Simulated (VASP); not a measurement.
# Na4IN (I-4m2) in VASP: single point with PBE

Aim: the single point of Na4IN with PBE.

Program: VASP 6.6.1. These are calculated values, not measurements. Logs are shortened: lines on timing, memory, paths and dates and some standing lists are left out, and cuts for length are marked.

**1. The cell of the first run**

Symmetry: I-4m2, No. 119, tetragonal system. The conventional cell has a = 4.789 Å, b = 4.789 Å, c = 17.241 Å, α = 90.00°, β = 90.00°, γ = 90.00°. Na (site symmetry 2mm) has 1 N at 2.33 Å and 2 I at 3.11 Å and 4 Na at 3.28 to 3.40 Å within 3.5 Å. Na (site symmetry 2mm) has 2 N at 2.40 Å and 8 Na at 3.28 to 3.40 Å within 3.5 Å. Within 4.3 Å of I (site symmetry -4m2) lie 6 Na at 3.11 to 4.22 Å. Within 3.1 Å of N (site symmetry -4m2) lie 6 Na at 2.33 to 2.40 Å.

**2. Single point, PBE**

Contents of INCAR:

```
PREC = Accurate
ENCUT = 520
EDIFF = 1E-7
ISMEAR = 0
SIGMA = 0.1
LREAL = False
LASPH = True
NELM = 100
ALGO = Normal
ISIF = 2
LWAVE = False
LCHARG = False
GGA = PE
NBANDS = 29
```

Contents of KPOINTS:

```
regular mesh
0
Gamma
  10 10 10
```

Contents of POSCAR:

```
Na4IN
1.0
   -2.3942598674      2.3942598674      8.6203356699
    2.3942598674     -2.3942598674      8.6203356699
    2.3942598674      2.3942598674     -8.6203356699
Na I N
4 1 1
Direct
    0.6147951964      0.1147951964      0.5000000000
    0.2449506246      0.2449506246      0.0000000000
    0.8852048036      0.3852048036      0.5000000000
    0.7550493754      0.7550493754      0.0000000000
    0.0000000000      0.0000000000      0.0000000000
    0.7500000000      0.2500000000      0.5000000000
```

Potentials or basis: VASP PAW PBE potentials, release 64 (Na_pv, I, N).

Started as:

```
$ cat potpaw_PBE.64/Na_pv/POTCAR potpaw_PBE.64/I/POTCAR potpaw_PBE.64/N/POTCAR > POTCAR
$ mpirun -np 1 vasp_std > vasp.out
```

OUTCAR:

```text
PREC = Accurate
   ENCUT = 520
   EDIFF = 1E-7
   ISMEAR = 0
   LREAL = False
   LASPH = True
   NELM = 100
   ISIF = 2
   GGA = PE

 ion  position               nearest neighbor table
   1  0.615  0.115  0.500-   5 3.11   5 3.11
   2  0.245  0.245  0.000-
   3  0.885  0.385  0.500-   5 3.11   5 3.11
   4  0.755  0.755  0.000-
   5  0.000  0.000  0.000-   1 3.11   3 3.11   1 3.11   3 3.11
   6  0.750  0.250  0.500-

  LATTYP: Found a body centered tetragonal cell.
 ALAT       =     4.7885197348
 C/A-ratio  =     3.6004177271

  Lattice vectors:

 A1 = (  -2.3942598674,   2.3942598674,   8.6203356699)
 A2 = (   2.3942598674,  -2.3942598674,   8.6203356699)
 A3 = (   2.3942598674,   2.3942598674,  -8.6203356699)

Analysis of symmetry for initial positions (statically):
=====================================================================
 Subroutine PRICEL returns:
 Original cell was already a primitive cell.

 Routine SETGRP: Setting up the symmetry group for a
 body centered tetragonal supercell.

 Subroutine GETGRP returns: Found  8 space group operations
 (whereof  8 operations were pure point group operations)
 out of a pool of 16 trial point group operations.

The static configuration has the point symmetry D_2d.

Analysis of symmetry for dynamics (positions and initial velocities):
=====================================================================
 Subroutine PRICEL returns:
 Original cell was already a primitive cell.

 Routine SETGRP: Setting up the symmetry group for a
 body centered tetragonal supercell.

 Subroutine GETGRP returns: Found  8 space group operations
 (whereof  8 operations were pure point group operations)
 out of a pool of 16 trial point group operations.

The dynamic configuration has the point symmetry D_2d.

 Subroutine INISYM returns: Found  8 space group operations
 (whereof  8 operations are pure point group operations),
 and found     1 'primitive' translations

----------------------------------------------------------------------------------------

                                     Primitive cell

  volume of cell :     197.6636

[... 93 lines left out ...]
   LASPH  =      T    aspherical Exc in radial PAW
   ENCUT  =  520.0 eV  38.22 Ry    6.18 a.u.  17.22 17.22 17.22*2*pi/ulx,y,z
   NELM   =    100;   NELMIN=  2; NELMDL= -5     # of ELM steps
   EDIFF  = 0.1E-06   stopping-criterion for ELM
   LREAL  =      F    real-space projection
   EDIFFG = 0.1E-05   stopping-criterion for IOM
   NSW    =      0    number of steps for IOM
   IBRION =     -1    ionic relax: 0-MD 1-quasi-New 2-CG
   NFREE  =      0    steps in history (QN), initial steepest desc. (CG)
   ISIF   =      2    stress and relaxation
   ISYM   =      2    0-nonsym 1-usesym 2-fastsym
   POTIM  = 0.5000    time-step for ionic-motion
   TEBEG  =    0.0;   TEEND  =   0.0 temperature during run
   PSTRESS=    0.0 pullay stress
   NELECT =      40.0000    total number of electrons
   NUPDOWN=      -1.0000    fix difference up-down
   EMIN   =  10.00;   EMAX   =-10.00  energy-range for DOS
   EFERMI =   0.00;   METHOD = LEGACY
   ISMEAR =     0;   SIGMA  =   0.10  broadening in eV -4-tet -1-fermi 0-gaus
   EFERMI_NEDOS =   21; number of points for ismear=-14 and -15
   IALGO  =     38    algorithm
   IMIX   =      4    mixing-type and parameters
     AMIX     =   0.40;   BMIX     =  1.00
     AMIX_MAG =   1.60;   BMIX_MAG =  1.00
  volume/ion in A,a.u.               =      32.94       222.32
  Fermi-wavevector in a.u.,A,eV,Ry     =   0.961138  1.816288 12.568885  0.923787
  Thomas-Fermi vector in A             =   2.090484
   LORBIT       =      0    0 simple, 1 ext, 2 COOP (PROOUT), +10 PAW based schemes
   GGA     = PE    functional components
   LHFCALC =     F    Hartree Fock is set to
   AEXX    =    0.0000 exact exchange contribution
   IVDW    =     0    specifies the selected vdW correction
   LEPSILON=     F    determine dielectric tensor
   LRPA    =     F    only Hartree local field effects (RPA)
 non-spin polarized calculation
 Gauss-broadening in eV      SIGMA  =   0.10
  energy-cutoff  :      520.00
  volume of cell :      197.66
 maximum number of plane-waves:      5358
 NGX is ok and might be reduce to    70

 number of electron      40.0000001 magnetization

 Free energy of the ion-electron system (eV)
  ---------------------------------------------------
  ext. energy  EPLUGINS =         0.00000000
  ---------------------------------------------------
  free energy    TOTEN  =       -16.61638027 eV

  energy without entropy =      -16.61498520  energy(sigma->0) =      -16.61568273

 E-fermi :   0.7436     XC(G=0):  -6.5416

 val. band max:        0.6191384895   @ k =  -0.1000   0.4000   0.1000
 cond. band min:       0.7895790646   @ k =  -0.2000  -0.2000   0.2000
 fundamental gap:      0.1704405750
 Fermi energy:         0.7436182921

 k-point     1 :       0.0000    0.0000    0.0000
  band No.  band energies     occupation
      1     -23.3653      2.00000
      2     -23.3653      2.00000
      3     -23.3375      2.00000
      4     -23.3375      2.00000
      5     -23.2227      2.00000
      6     -23.2186      2.00000
[... 757 lines left out ...]
     28       5.9819      0.00000
     29       6.4693      0.00000

 [... further k-points ...]

------------------------ aborting loop because EDIFF is reached ----------------------------------------

  FORCE on cell =-STRESS in cart. coord.  units (eV):
  Direction    XX          YY          ZZ          XY          YZ          ZX
  --------------------------------------------------------------------------------------
  -------------------------------------------------------------------------------------
  Total        0.0397395      0.0397395      0.0856243      0.0000000     -0.0000000      0.0000000
  in kB        0.3221118      0.3221118      0.6940339      0.0000000     -0.0000000      0.0000000
  external PRESSURE =       0.4460858 kB  Pullay stress =       0.0000000 kB

 VOLUME and BASIS-vectors are now :
 -----------------------------------------------------------------------------
  energy-cutoff  :      520.00
  volume of cell :      197.66
      direct lattice vectors                 reciprocal lattice vectors
    -2.394259867  2.394259867  8.620335670     0.000000000  0.208832803  0.058002382
     2.394259867 -2.394259867  8.620335670     0.208832803  0.000000000  0.058002382
     2.394259867  2.394259867 -8.620335670     0.208832803  0.208832803  0.000000000

 POSITION                                       TOTAL-FORCE (eV/Angst)
 -----------------------------------------------------------------------------------
      0.00000      2.39426      1.97915        -0.000000     -0.000000     -0.017706
      0.00000      0.00000      4.22311         0.000000      0.000000     -0.000803
      0.00000      2.39426      6.64119         0.000000      0.000000      0.017706
      0.00000      0.00000     13.01756         0.000000      0.000000      0.000803
      0.00000      0.00000      0.00000         0.000000      0.000000      0.000000
      0.00000      2.39426      4.31017         0.000000      0.000000      0.000000
 -----------------------------------------------------------------------------------
    total drift:                               -0.000000      0.000000      0.000000

  FREE ENERGIE OF THE ION-ELECTRON SYSTEM (eV)
  ---------------------------------------------------
  free  energy   TOTEN  =       -16.6163802662 eV

  energy  without entropy=      -16.6149852001  energy(sigma->0) =      -16.61568273
```

It took 27 min on 1 thread of Intel Xeon Platinum 8488C (Sapphire Rapids), shared host; peak memory 1 GiB.

What came out:

```yaml
Free_energy: -16.6164 eV
Pressure: 0.0 GPa
Largest_force: 0.018 eV/Å
Band_gap_on_the_k_mesh: zero (bands 20 and 21 overlap by 0.07 eV)
```

Forces in eV/Å, atoms in the order of the input:
```
Na   0.000  0.000 -0.018
Na   0.000  0.000 -0.001
Na   0.000  0.000  0.018
Na   0.000  0.000  0.001
I    0.000  0.000  0.000
N    0.000  0.000  0.000
```

Caveat: semilocal functionals underestimate gaps, and a narrow one can read as zero; spin-orbit coupling is left out, which moves the levels of the heavy elements.

The gap in the log of VASP goes by the Fermi energy; the results here count the filled bands.